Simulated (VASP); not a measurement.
Write the native input for VASP 6.6.1 that does the following.

* Task: single point
* Functional: r2SCAN
* Potentials or basis: VASP PAW PBE potentials, release 64 (W_sv)
* Cutoff: 520 eV
* k mesh: 15 × 15 × 7
* Occupations: fermi-dirac, width 0.1 eV
* Spin: no spin polarisation
* Dipole correction: no
* Further INCAR settings: ALGO = Normal; EDIFF = 1e-06; NBANDS = 21

The system is W.

```
W
1.0
     2.79286    0.00000    0.00000
    -1.39643    2.41869    0.00000
     0.00000    0.00000    5.02071
W
2
Direct
  0.33333 0.66667 0.25000
  0.66667 0.33333 0.75000
```

This isn't the form of W at room conditions, which is bcc.

One way to write it, as run:

POSCAR

```
W
1.0
    2.7928603294      0.0000000000      0.0000000000
   -1.3964301647      2.4186879945      0.0000000000
    0.0000000000      0.0000000000      5.0207128962
W
2
Direct
    0.3333333333      0.6666666667      0.2500000000
    0.6666666667      0.3333333333      0.7500000000
```

INCAR.step1

```
SYSTEM = W
ALGO     = Normal         ! electronic algorithm
EDIFF    = 1E-4           ! SCF threshold, eV
ENCUT    = 520            ! plane-wave cutoff, eV
GGA      = PE             ! functional
ISMEAR   = -1             ! smearing method
LASPH    = .TRUE.         ! aspherical terms in the spheres
LCHARG   = .FALSE.        ! write CHGCAR
LREAL    = .FALSE.        ! projectors in reciprocal space
LWAVE    = .TRUE.         ! write WAVECAR
NBANDS   = 21             ! bands
NELM     = 80             ! most SCF steps
PREC     = Accurate       ! precision mode
SIGMA    = 0.1            ! smearing width, eV
```

INCAR.step2

```
SYSTEM = W
ALGO     = Normal         ! electronic algorithm
EDIFF    = 1E-6           ! SCF threshold, eV
ENCUT    = 520            ! plane-wave cutoff, eV
ISIF     = 2              ! what is computed and relaxed
ISMEAR   = -1             ! smearing method
ISTART   = 1            
LASPH    = .TRUE.         ! aspherical terms in the spheres
LCHARG   = .TRUE.         ! write CHGCAR
LELF     = .TRUE.         ! ELF
LMIXTAU  = .TRUE.       
LREAL    = .FALSE.        ! projectors in reciprocal space
LVHAR    = .TRUE.       
LWAVE    = .FALSE.        ! write WAVECAR
METAGGA  = R2SCAN         ! meta-GGA
NBANDS   = 21             ! bands
NELM     = 80             ! most SCF steps
PREC     = Accurate       ! precision mode
SIGMA    = 0.1            ! smearing width, eV
```

KPOINTS

```
k-points
0
G
  15 15 7
  0 0 0
```

Potentials or basis: VASP PAW PBE potentials, release 64 (W_sv).

Run with:

```sh
$ cat potpaw_PBE.64/W_sv/POTCAR > POTCAR
$ cp INCAR.step1 INCAR
$ mpirun -np 1 vasp_std > vasp.out
$ cp INCAR.step2 INCAR
$ mpirun -np 1 vasp_std > vasp.out
```

It gave:

```yaml
Pressure: -9.7 GPa
Band_gap_on_the_k_mesh: zero (bands 14 and 15 overlap by 1.72 eV)
```

Caveat: the cell stands under tension; the PAW data sets were made with another functional, which shifts forces and pressure a little; spin-orbit coupling is left out, which moves the levels of the heavy elements.

It took 2.7 min on 1 thread of Intel(R) Xeon(R) Platinum 8488C (Sapphire Rapids), on a shared host, peak memory 0.2 GiB.
